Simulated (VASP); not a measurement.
# SiSeS in VASP: further runs

Runs on SiSeS. Level: PBE+D3(BJ). Tasks: single point, relaxation of the atoms.

Program: VASP 6.6.1. These are calculated values, not measurements. Logs are shortened: lines on timing, memory, paths and dates and some standing lists are left out, and cuts for length are marked.

### 1 The cell of the first run

The cell holds a slab with vacuum, 3 atoms: a = 3.372 Å, b = 3.372 Å, c = 19.763 Å, α = 90.00°, β = 90.00°, γ = 120.00°.

### 2 Single point, PBE+D3(BJ)

The input, INCAR:

```
SYSTEM = SiSeS
PREC = Accurate
ENCUT = 400
EDIFF = 1E-6
ISMEAR = 0
SIGMA = 0.05
LREAL = .False.
LASPH = .True.
NELM = 120
ALGO = Normal
ISIF = 2
LWAVE = .False.
LCHARG = .False.
LDIPOL = .True.
IDIPOL = 3
DIPOL = 0.5 0.5 0.501
GGA = PE
IVDW = 12
NBANDS = 15
GGA_COMPAT = .False.
NELMDL = -8
```

The input, KPOINTS:

```
regular mesh
0
Gamma
  9 9 1
  0 0 0
```

The input, POSCAR:

```
SiSeS
1.0
    3.3719364921      0.0000000000      0.0000000000
   -1.6859682461      2.9201826621      0.0000000000
    0.0000000000      0.0000000000     19.7629970161
Si S Se
1 1 1
Direct
    0.0000000000      0.0000000000      0.5038483317
    0.3333333333      0.6666666667      0.5699032898
    0.6666666667      0.3333333333      0.4300967102
```

Potentials or basis: VASP PAW PBE potentials, release 64 (Si, S, Se).

The run is started by

```
cat potpaw_PBE.64/Si/POTCAR potpaw_PBE.64/S/POTCAR potpaw_PBE.64/Se/POTCAR > POTCAR
mpirun -np 1 vasp_std > vasp.out
```

OUTCAR:

```text
SYSTEM = SiSeS
   PREC = Accurate
   ENCUT = 400
   EDIFF = 1E-6
   ISMEAR = 0
   LREAL = .False.
   LASPH = .True.
   NELM = 120
   ISIF = 2
   GGA = PE
   IVDW = 12
   NELMDL = -8
 IVDW          = 12

 ion  position               nearest neighbor table
   1  0.000  0.000  0.504-   2 2.34   2 2.34   2 2.34   3 2.43   3 2.43   3 2.43
   2  0.333  0.667  0.570-   1 2.34   1 2.34   1 2.34
   3  0.667  0.333  0.430-   1 2.43   1 2.43   1 2.43

  LATTYP: Found a hexagonal cell.
 ALAT       =     3.3719364921
 C/A-ratio  =     5.8610229055

  Lattice vectors:

 A1 = (   3.3719364921,   0.0000000000,   0.0000000000)
 A2 = (  -1.6859682461,   2.9201826621,   0.0000000000)
 A3 = (   0.0000000000,   0.0000000000,  19.7629970161)

Analysis of symmetry for initial positions (statically):
=====================================================================
 Subroutine PRICEL returns:
 Original cell was already a primitive cell.

 Routine SETGRP: Setting up the symmetry group for a
 hexagonal supercell.

 Subroutine GETGRP returns: Found  6 space group operations
 (whereof  6 operations were pure point group operations)
 out of a pool of 24 trial point group operations.

The static configuration has the point symmetry C_3v.

Analysis of symmetry for dynamics (positions and initial velocities):
=====================================================================
 Subroutine PRICEL returns:
 Original cell was already a primitive cell.

 Routine SETGRP: Setting up the symmetry group for a
 hexagonal supercell.

 Subroutine GETGRP returns: Found  6 space group operations
 (whereof  6 operations were pure point group operations)
 out of a pool of 24 trial point group operations.

The dynamic configuration has the point symmetry C_3v.

 Subroutine INISYM returns: Found  6 space group operations
 (whereof  6 operations are pure point group operations),
 and found     1 'primitive' translations

----------------------------------------------------------------------------------------

                                     Primitive cell

  volume of cell :     194.5997

  direct lattice vectors                    reciprocal lattice vectors
     3.371936492  0.000000000  0.000000000     0.296565491  0.171222166  0.000000000
    -1.685968246  2.920182662  0.000000000     0.000000000  0.342444332  0.000000000
     0.000000000  0.000000000 19.762997016     0.000000000  0.000000000  0.050599613

  length of vectors
     3.371936492  3.371936492 19.762997016     0.342444332  0.342444332  0.050599613

[... 86 lines left out ...]
   IALGO  =     38    algorithm
   IMIX   =      4    mixing-type and parameters
     AMIX     =   0.40;   BMIX     =  1.00
     AMIX_MAG =   1.60;   BMIX_MAG =  1.00
  volume/ion in A,a.u.               =      64.87       437.74
  Fermi-wavevector in a.u.,A,eV,Ry     =   0.711870  1.345239  6.894875  0.506759
  Thomas-Fermi vector in A             =   1.799096
   LORBIT       =      0    0 simple, 1 ext, 2 COOP (PROOUT), +10 PAW based schemes
   GGA     = PE    functional components
   LHFCALC =     F    Hartree Fock is set to
   AEXX    =    0.0000 exact exchange contribution
   IVDW    =    12    specifies the selected vdW correction
   LEPSILON=     F    determine dielectric tensor
   LRPA    =     F    only Hartree local field effects (RPA)
 non-spin polarized calculation
 Gauss-broadening in eV      SIGMA  =   0.05
  energy-cutoff  :      400.00
  volume of cell :      194.60
 maximum number of plane-waves:      3605
 NGX is ok and might be reduce to    24
   NGX = 11   NGY = 11   NGZ = 65

 number of electron      16.0000002 magnetization

 dipolmoment           0.000000      0.000000      0.016882 electrons x Angstroem

 Free energy of the ion-electron system (eV)
  ---------------------------------------------------
  ext. energy  EPLUGINS =         0.00000000
  ---------------------------------------------------
  free energy    TOTEN  =       -14.27291838 eV

  energy without entropy =      -14.27291838  energy(sigma->0) =      -14.27291838

 E-fermi :  -2.2358     XC(G=0):  -3.4434

 val. band max:       -2.4548004083   @ k =   0.1111  -0.0000   0.0000
 cond. band min:      -1.7375202189   @ k =   0.4444   0.0000   0.0000
 fundamental gap:      0.7172801894
 Fermi energy:        -2.2357751531

 k-point     1 :       0.0000    0.0000    0.0000
  band No.  band energies     occupation
      1     -17.9313      2.00000
      2     -15.6406      2.00000
      3      -8.5368      2.00000
      4      -4.1399      2.00000
      5      -3.6989      2.00000
      6      -3.6989      2.00000
      7      -2.4820      2.00000
      8      -2.4820      2.00000
      9       0.3097      0.00000
     10       1.5151      0.00000
     11       2.0995      0.00000
     12       2.0995      0.00000
     13       2.6444      0.00000
     14       3.0078      0.00000
[... 185 lines left out ...]
      2     -14.6554      2.00000
      3     -10.9137      2.00000
      4      -7.7598      2.00000
      5      -7.4511      2.00000
      6      -7.1483      2.00000
      7      -4.0458      2.00000
      8      -3.8175      2.00000
      9      -0.1854      0.00000
     10       3.1851      0.00000
     11       3.3792      0.00000
     12       4.4149      0.00000
     13       6.0337      0.00000
     14       6.1525      0.00000
     15       6.7325      0.00000

------------------------ aborting loop because EDIFF is reached ----------------------------------------

 vacuum level on the upper side and lower side of the slab       (xc-potential included)        -0.019        -0.309

 Edisp (eV)   -0.79808

 E8    (eV) :    -0.3377

  FORCE on cell =-STRESS in cart. coord.  units (eV):
  Direction    XX          YY          ZZ          XY          YZ          ZX
  --------------------------------------------------------------------------------------
  -------------------------------------------------------------------------------------
  Total       0.04862     0.04862    -0.03409    -0.00000     0.00000     0.00000
  in kB       0.40030     0.40030    -0.28063    -0.00000     0.00000     0.00000
  external pressure =        0.17 kB  Pullay stress =        0.00 kB

 VOLUME and BASIS-vectors are now :
 -----------------------------------------------------------------------------
  energy-cutoff  :      400.00
  volume of cell :      194.60
      direct lattice vectors                 reciprocal lattice vectors
     3.371936492  0.000000000  0.000000000     0.296565491  0.171222166  0.000000000
    -1.685968246  2.920182662  0.000000000     0.000000000  0.342444332  0.000000000
     0.000000000  0.000000000 19.762997016     0.000000000  0.000000000  0.050599613

 POSITION                                       TOTAL-FORCE (eV/Angst)
 -----------------------------------------------------------------------------------
      0.00000      0.00000      9.95755         0.000000     -0.000000      0.049921
     -0.00000      1.94679     11.26300         0.000000     -0.000000     -0.030950
      1.68597      0.97339      8.50000        -0.000000      0.000000     -0.018971
 -----------------------------------------------------------------------------------
    total drift:                               -0.000000     -0.000000      0.000168

  FREE ENERGIE OF THE ION-ELECTRON SYSTEM (eV)
  ---------------------------------------------------
  free  energy   TOTEN  =       -15.0709949021 eV

  energy  without entropy=      -15.0709949021  energy(sigma->0) =      -15.07099490

 vacuum level on the upper side and lower side of the slab         3.282         2.989
```

stdout:

```text
POSCAR found type information on POSCAR SiS Se
 POSCAR found :  3 types and       3 ions
 scaLAPACK will be used
 LDA part: xc-table for (Slater+PW92), standard interpolation
 POSCAR, INCAR and KPOINTS ok, starting setup
 FFT: planning ... GRIDC
 FFT: planning ... GRID_SOFT
 FFT: planning ... GRID
 WAVECAR not read
 entering main loop
```

Run time: 39 s. Hardware: 1 thread of Intel Xeon Platinum 8375C at 2.90GHz (Ice Lake), shared host; peak memory 0.26 GiB.

Results:

```yaml
Free_energy: -15.0710 eV
Largest_force: 0.050 eV/Å
Band_gap_on_the_k_mesh: 0.72 eV (least direct gap 1.48 eV)
Dispersion_energy_per_atom: -0.266 eV
```

Forces in eV/Å, atoms in the order of the input:
```
Si   0.000  0.000  0.050
S    0.000  0.000 -0.031
Se   0.000  0.000 -0.019
```

Levels at points of the mesh, in eV from the valence-band top:
| k point | band 5 | band 6 | band 7 | band 8 | band 9 | band 10 | band 11 | band 12 |
| --- | --- | --- | --- | --- | --- | --- | --- | --- |
| (0.00, 0.00, 0.00) | -1.24 | -1.24 | -0.03 | -0.03 | 2.76 | 3.97 | 4.55 | 4.55 |

### 3 Single point, PBE+D3(BJ)

This run uses another cell than the first one.

The input, INCAR:

```
SYSTEM = SiSeS
ALGO     = Normal         ! electronic algorithm
DIPOL    = 0.5 0.5 0.500
EDIFF    = 1E-6           ! SCF threshold, eV
ENCUT    = 400            ! plane-wave cutoff, eV
GGA      = PE             ! functional
GGA_COMPAT= .False.      
IDIPOL   = 3            
ISIF     = 2              ! what is computed and relaxed
ISMEAR   = 0              ! smearing method
IVDW     = 12             ! dispersion correction
LASPH    = .True.         ! aspherical terms in the spheres
LCHARG   = .True.         ! write CHGCAR
LDIPOL   = .True.       
LELF     = .True.         ! ELF
LREAL    = .False.        ! projectors in reciprocal space
LVACPOTAV= .True.       
LVHAR    = .True.       
LWAVE    = .False.        ! write WAVECAR
NBANDS   = 15             ! bands
NELM     = 120            ! most SCF steps
NELMDL   = -8           
PREC     = Accurate       ! precision mode
SIGMA    = 0.05           ! smearing width, eV
```

The input, KPOINTS:

```
k-points
0
Gamma
  12 12 1
  0 0 0
```

The input, POSCAR:

```
SiSeS
1.0
    3.0619665600      0.0000000000      0.0000000000
   -1.5309832800      2.6517408300      0.0000000000
    0.0000000000      0.0000000000     19.5970409175
Si S Se
1 1 1
Direct
    0.0000000000      0.0000000000      0.5000000000
    0.3333333300      0.6666666700      0.5662610475
    0.6666666700      0.3333333300      0.4337389525
```

Potentials or basis: VASP PAW PBE potentials, release 64 (Si, S, Se).

The run is started by

```
cat potpaw_PBE.64/Si/POTCAR potpaw_PBE.64/S/POTCAR potpaw_PBE.64/Se/POTCAR > POTCAR
mpirun -np 1 vasp_std > vasp.out
```

Run time: 45 s. Hardware: 1 thread of Intel Xeon Platinum 8375C at 2.90GHz (Ice Lake), shared host; peak memory 0.23 GiB.

Results (log left out):

```
Free energy                : -13.5640 eV
Largest force              : 5.051 eV/Å
Band gap on the k mesh     : 0.72 eV (least direct gap 1.88 eV)
Dispersion energy per atom : -0.329 eV
```

Forces in eV/Å, atoms in the order of the input:
```
Si   0.000  0.000  3.136
S    0.000  0.000  1.915
Se   0.000  0.000 -5.051
```

Levels at points of the mesh, in eV from the valence-band top:
```
           k point  band 6  band 7  band 8  band 9  band 10  band 11
(0.00, 0.00, 0.00)   -0.84   -0.21   -0.21    3.96     4.88     5.05
(0.50, 0.00, 0.00)   -3.90   -2.28   -1.16    0.72     3.81     4.49
```

[end of part 1 of 2]
